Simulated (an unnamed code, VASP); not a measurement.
**BiTe: VASP beside the unnamed code**

Contents of INCAR:

```
  PREC = Accurate
  ENCUT = 500
  EDIFF = 1E-6
  ISMEAR = 0
  SIGMA = 0.15
  LREAL = False
  LASPH = True
  NELM = 120
  ALGO = Normal
  ISIF = 2
  LWAVE = False
  LCHARG = False
  GGA = PE
  NBANDS = 52
  GGA_COMPAT = False
```

Contents of KPOINTS:

```
Automatic mesh
0
Gamma
  6 6 6
```

Contents of POSCAR:

```
BiTe
1.0
   -4.8445896678     -2.7970251488      3.3133448232
    4.8445896678     -2.7970251488      3.3133448232
    0.0000000000      5.5940502976      3.3133448232
Bi Te
4 4
Direct
    0.5000000000      0.5000000000      0.5000000000
    0.0000000000      0.0000000000      0.5000000000
    0.0000000000      0.5000000000      0.0000000000
    0.5000000000      0.0000000000      0.0000000000
    0.0000000000      0.0000000000      0.0000000000
    0.5000000000      0.5000000000      0.0000000000
    0.5000000000      0.0000000000      0.5000000000
    0.0000000000      0.5000000000      0.5000000000
```

Input for the unnamed code:

```yaml
crystal:
  lattice:
    - [-4.8445896678, -2.7970251488, 3.3133448232]
    - [4.8445896678, -2.7970251488, 3.3133448232]
    - [0.0, 5.5940502976, 3.3133448232]
  atoms:
    - { symbol: Bi, position: [0.5, 0.5, 0.5] }
    - { symbol: Bi, position: [0.0, 0.0, 0.5] }
    - { symbol: Bi, position: [0.0, 0.5, 0.0] }
    - { symbol: Bi, position: [0.5, 0.0, 0.0] }
    - { symbol: Te, position: [0.0, 0.0, 0.0] }
    - { symbol: Te, position: [0.5, 0.5, 0.0] }
    - { symbol: Te, position: [0.5, 0.0, 0.5] }
    - { symbol: Te, position: [0.0, 0.5, 0.5] }
basis:
  ecutwfc: 420
kpoints:
  mp_grid: { grid: [6, 6, 6] }
hamiltonian:
  xc: pbe
scf:
  occupations: { method: gaussian, width: 0.15 }
output:
  forces: true
  stress: true
  eigenvalues: true
```

Alike in both runs: task single point; functional PBE; k mesh 6 × 6 × 6; occupations gaussian, width 0.15 eV; no spin polarisation.

|  | VASP | unnamed code |
| --- | --- | --- |
| version | VASP 6.6.1 | unnamed code |
| potentials or method | VASP PAW PBE potentials, release 64 (Bi_d, Te) | scalar-relativistic, plane waves, PAW |
| plane-wave cutoff (eV) | 500 | 420 |
| valence electrons in the cell | 84 | 124 |

```tsv
	VASP	unnamed code	unnamed code less VASP
gap on the k mesh at the Fermi level (eV)	none	none	-
pressure (GPa)	-0.1	0.0	+0.04
```

A gap of «none» marks a metal or a gap that the smearing closes. VASP's potentials hold 84 valence electrons a cell and the unnamed code's 124, so a difference there can come from the potentials and not from the codes.

Spin-orbit coupling is off throughout.

Time and hardware:

|  | VASP | unnamed code |
| --- | --- | --- |
| wall time | not given | 15 s |
| run on | 1 core | 2 threads |
| processor | virtual AMD Turin | Arm Neoverse V2 |
| launch command | `mpirun -np 1 vasp_std > vasp.out` | `dft run input.yaml --threads 2 --pin off --max-ram 5120MiB --backend cpu --events-out ev --progress --plain --runs-dir out` |

Each time is that of a single run on a shared host, so it is rough. A run may also have computed things that aren't shown. The unnamed code was a development build.
